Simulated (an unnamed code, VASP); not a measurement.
## Na3Ti in VASP and in the unnamed code

File INCAR:

```
SYSTEM = Na3Ti
PREC     = Accurate       ! precision mode
ENCUT    = 520            ! plane-wave cutoff, eV
EDIFF    = 1E-6           ! SCF threshold, eV
ISMEAR   = 0              ! smearing method
SIGMA    = 0.1            ! smearing width, eV
LREAL    = .False.        ! projectors in reciprocal space
LASPH    = .True.         ! aspherical terms in the spheres
NELM     = 80             ! most SCF steps
ALGO     = Normal         ! electronic algorithm
ISIF     = 2              ! what is computed and relaxed
LWAVE    = .False.        ! write WAVECAR
LCHARG   = .True.         ! write CHGCAR
GGA      = PE             ! functional
LELF     = .True.         ! ELF
LVHAR    = .True.       
NBANDS   = 43             ! bands
```

The input KPOINTS:

```
Automatic mesh
0
Gamma
  3 3 4
  0 0 0
```

Contents of POSCAR:

```
Na3Ti
1.0
    6.0710700252      0.0000000000      0.0000000000
   -3.0355350126      5.2577008700      0.0000000000
    0.0000000000      0.0000000000      4.8729704147
Na Ti
6 2
Direct
    0.8330000000      0.6660000000      0.2500000000
    0.1670000000      0.8330000000      0.7500000000
    0.3340000000      0.1670000000      0.2500000000
    0.1670000000      0.3340000000      0.7500000000
    0.8330000000      0.1670000000      0.2500000000
    0.6660000000      0.8330000000      0.7500000000
    0.3333333333      0.6666666667      0.2500000000
    0.6666666667      0.3333333333      0.7500000000
```

Input for the unnamed code:

```yaml
crystal:
  lattice:
    - [6.0710700252, 0.0, 0.0]
    - [-3.0355350126, 5.25770087, 0.0]
    - [0.0, 0.0, 4.8729704147]
  atoms:
    - { symbol: Na, position: [0.833, 0.666, 0.25] }
    - { symbol: Na, position: [0.167, 0.833, 0.75] }
    - { symbol: Na, position: [0.334, 0.167, 0.25] }
    - { symbol: Na, position: [0.167, 0.334, 0.75] }
    - { symbol: Na, position: [0.833, 0.167, 0.25] }
    - { symbol: Na, position: [0.666, 0.833, 0.75] }
    - { symbol: Ti, position: [0.3333333333, 0.6666666667, 0.25] }
    - { symbol: Ti, position: [0.6666666667, 0.3333333333, 0.75] }
basis:
  ecutwfc: 420
kpoints:
  mp_grid: { grid: [3, 3, 4] }
hamiltonian:
  xc: pbe
scf:
  occupations: { method: gaussian, width: 0.1 }
  lower_state_search: "off"
output:
  forces: true
  stress: true
  eigenvalues: true
```

Alike in both runs: task single point; functional PBE; k mesh 3 × 3 × 4; occupations gaussian, width 0.1 eV; no spin polarisation.

```csv
,VASP,unnamed code
version,VASP 6.6.1,unnamed code
potentials or method,"VASP PAW PBE potentials, release 64 (Na_pv, Ti_sv)","scalar-relativistic, plane waves, PAW"
plane-wave cutoff (eV),520,420
valence electrons in the cell,66,78
```

|  | VASP | unnamed code | unnamed code less VASP |
| --- | --- | --- | --- |
| gap on the k mesh at the Fermi level (eV) | none | none | - |
| pressure (GPa) | 13.1 | 13.1 | -0.04 |
| traceless stress, the component that is largest in VASP (GPa) | 0.50 | 0.49 | -0.011 |
| rms of the force components (eV/Å) | 0.021 | 0.022 | +0.0007 |

Atom by atom the forces differ by 0.001 eV/Å (rms over components). A gap of «none» marks a metal or a gap that the smearing closes. VASP's potentials hold 66 valence electrons a cell and the unnamed code's 78, so a difference there can come from the potentials and not from the codes.

The k mesh is coarse, so the values compare programs but aren't converged.

Time and hardware:

- unnamed code: 2.6 s of wall time on 1 thread of an Arm Neoverse V2, started by `dft run input.yaml --threads 1 --pin off --max-ram 2560MiB --backend cpu --events-out ev --progress --plain --runs-dir out`.

Each time is that of a single run on a shared host, so it is rough. A time includes anything else that the run computed. The unnamed code was a development build. These times show the scale of the cost.
